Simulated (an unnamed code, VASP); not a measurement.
## CuO: VASP beside the unnamed code

Contents of INCAR:

```
PREC = Accurate
ENCUT = 820
EDIFF = 1E-6
ISMEAR = -1
SIGMA = 0.05
LREAL = False
LASPH = True
NELM = 200
ALGO = Normal
ISIF = 2
LWAVE = False
LCHARG = False
LMAXMIX = 4
LDAU = True
LDAUTYPE = 2
LDAUL = 2 -1
LDAUU = 4.5 0
LDAUJ = 0 0
LDAUPRINT = 1
GGA = PS
NBANDS = 33
GGA_COMPAT = False
```

File KPOINTS:

```
Automatic mesh
0
Gamma
  9 9 5
```

POSCAR

```
CuO
1.0
    3.2880244300      0.0000000000      0.0000000000
   -1.6440122100      2.8475126800      0.0000000000
    0.0000000000      0.0000000000      5.3850248600
Cu O
2 2
Direct
    0.6666666667      0.3333333333      0.0000000000
    0.3333333333      0.6666666667      0.5000000000
    0.6666666667      0.3333333333      0.6252000000
    0.3333333333      0.6666666667      0.1252000000
```

File input.yaml:

```yaml
crystal:
  lattice:
    - [3.28802443, 0.0, 0.0]
    - [-1.64401221, 2.84751268, 0.0]
    - [0.0, 0.0, 5.38502486]
  atoms:
    - { symbol: Cu, position: [0.6666666667, 0.3333333333, 0.0] }
    - { symbol: Cu, position: [0.3333333333, 0.6666666667, 0.5] }
    - { symbol: O, position: [0.6666666667, 0.3333333333, 0.6252] }
    - { symbol: O, position: [0.3333333333, 0.6666666667, 0.1252] }
hamiltonian:
  xc: pbesol
  pseudopotentials: { kind: paw }
  hubbard: { sites: [{ species: Cu, l: d, u_eff: 4.5 }] }
kpoints:
  mp_grid: { grid: [9, 9, 5] }
  band_path:
    path:
      - [[0.0, 0.0, 0.0], [0.5, 0.0, 0.0], [0.3333333333, 0.3333333333, 0.0], [0.0, 0.0, 0.0], [0.0, 0.0, 0.5], [0.5, 0.0, 0.5], [0.3333333333, 0.3333333333, 0.5], [0.0, 0.0, 0.5]]
      - [[0.5, 0.0, 0.5], [0.5, 0.0, 0.0]]
      - [[0.3333333333, 0.3333333333, 0.0], [0.3333333333, 0.3333333333, 0.5]]
    npoints: 14
scf:
  occupations: { method: fermi_dirac, width: 0.05 }
  n_extra_bands: 10
output:
  forces: true
  stress: true
  eigenvalues: true
  fatbands: false
```

Alike in both runs: functional PBEsol; k mesh 9 × 9 × 5; occupations fermi-dirac, width 0.05 eV; no spin polarisation; Hubbard terms Cu d U = 4.5 eV.

|  | VASP | unnamed code |
| --- | --- | --- |
| version | VASP 6.6.1 | unnamed code |
| potentials or method | VASP PAW PBE potentials, release 64 (Cu_sv_GW, O) | unnamed-code PAW |
| plane-wave cutoff (eV) | 820 | 420 |
| valence electrons in the cell | 50 | 50 |
| task | single point | band structure |

|  | VASP | unnamed code | unnamed code less VASP |
| --- | --- | --- | --- |
| gap on the k mesh at the Fermi level (eV) | none | none | - |
| pressure (GPa) | -15.5 | -12.8 | +2.76 |
| traceless stress, the component that is largest in VASP (GPa) | 1.23 | 1.24 | +0.012 |
| rms of the force components (eV/Å) | 0.021 | 0.038 | +0.0171 |

VASP's potentials were made for PBE, not for PBEsol. The programs project onto different local orbitals, so the same U acts differently, and such runs can settle in different states. Atom by atom the forces differ by 0.017 eV/Å (rms over components). A gap of «none» marks a metal or a gap that the smearing closes.

Time and hardware:

|  | VASP | unnamed code |
| --- | --- | --- |
| wall time | not given | 8 s |
| run on | 1 core | 2 threads |
| processor | AMD EPYC 7R13 (Zen 3) | Arm Neoverse V2 |
| launch command | `mpirun -np 1 vasp_std > vasp.out` | `dft run input.yaml --threads 2 --pin off --max-ram 5632MiB --backend cpu --events-out ev --progress --plain --runs-dir out` |

Each time is that of a single run on a shared host, so it is rough. A run may also have computed things that aren't shown. The unnamed code was a development build.
